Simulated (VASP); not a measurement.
A run of VASP 6.6.1:

POSCAR

```
H13ClO6
1.0
    6.1357920000      0.0000000000      0.0000000000
    0.0000000000      6.1357920000      0.0000000000
    0.0000000000      0.0000000000      6.1357920000
O H Cl
6 13 1
Direct
    0.4195383416      0.5606122241      0.8736117522
    0.6155358591      0.3202194599      0.6188280176
    0.4713490940      0.8918979001      0.6435681001
    0.7660624741      0.7917641276      0.2953815905
    0.8594163557      0.9869304566      0.9062073812
    0.4888040533      0.1793900445      0.2055806325
    0.4259596805      0.6973508880      0.7701695233
    0.5132833708      0.4471957328      0.7876407805
    0.7751566546      0.2967832026      0.6219571980
    0.5665935221      0.2965224375      0.4640313752
    0.5748728119      0.9827256204      0.7295064761
    0.5583794236      0.8526201670      0.5152717041
    0.8050142508      0.8435585822      0.1566871889
    0.7889283079      0.6379616519      0.2966365222
    0.9517923685      1.1120487787      0.9631845408
    0.9675686529      0.8951248673      0.8410813144
    0.5096489581      0.0184002326      0.2096061926
    0.3330458399      0.1882723534      0.1768801811
    0.2703318496      0.4781778783     -0.0760619004
    0.0340135389      0.4042835872      0.0899150428
```

Contents of INCAR.step1:

```
ALGO     = Normal         # electronic algorithm
EDIFF    = 1E-4           # SCF threshold, eV
ENCUT    = 520            # plane-wave cutoff, eV
GGA      = PE             # functional
ISMEAR   = -1             # smearing method
LASPH    = T              # aspherical terms in the spheres
LCHARG   = F              # write CHGCAR
LREAL    = Auto         
LWAVE    = T              # write WAVECAR
NBANDS   = 44             # bands
NELM     = 100            # most SCF steps
PREC     = Accurate       # precision mode
SIGMA    = 0.05           # smearing width, eV
```

The input INCAR.step2:

```
ALGO     = Normal         # electronic algorithm
EDIFF    = 1E-6           # SCF threshold, eV
ENCUT    = 520            # plane-wave cutoff, eV
ISIF     = 2              # what is computed and relaxed
ISMEAR   = -1             # smearing method
ISTART   = 1            
LASPH    = T              # aspherical terms in the spheres
LCHARG   = F              # write CHGCAR
LMIXTAU  = T            
LREAL    = Auto         
LWAVE    = F              # write WAVECAR
METAGGA  = R2SCAN         # meta-GGA
NBANDS   = 44             # bands
NELM     = 100            # most SCF steps
PREC     = Accurate       # precision mode
SIGMA    = 0.05           # smearing width, eV
```

File KPOINTS:

```
k-points
0
Gamma
  1 1 1
```

Potentials or basis: VASP PAW PBE potentials, release 64 (O, H, Cl).

Run with:

```bash
$ cat potpaw_PBE.64/O/POTCAR potpaw_PBE.64/H/POTCAR potpaw_PBE.64/Cl/POTCAR > POTCAR
$ cp INCAR.step1 INCAR
$ mpirun -np 1 vasp_gam > vasp.out
$ cp INCAR.step2 INCAR
$ mpirun -np 1 vasp_gam > vasp.out
```

Hardware: 1 thread of Intel(R) Xeon(R) Platinum 8488C (Sapphire Rapids), with other jobs on the host.

Question: How long does it take, and how much memory?

Answer: Wall time 120 s on 1 thread of Intel(R) Xeon(R) Platinum 8488C (Sapphire Rapids), on a shared host, peak memory 0.33 GiB. Counts: k points 1.
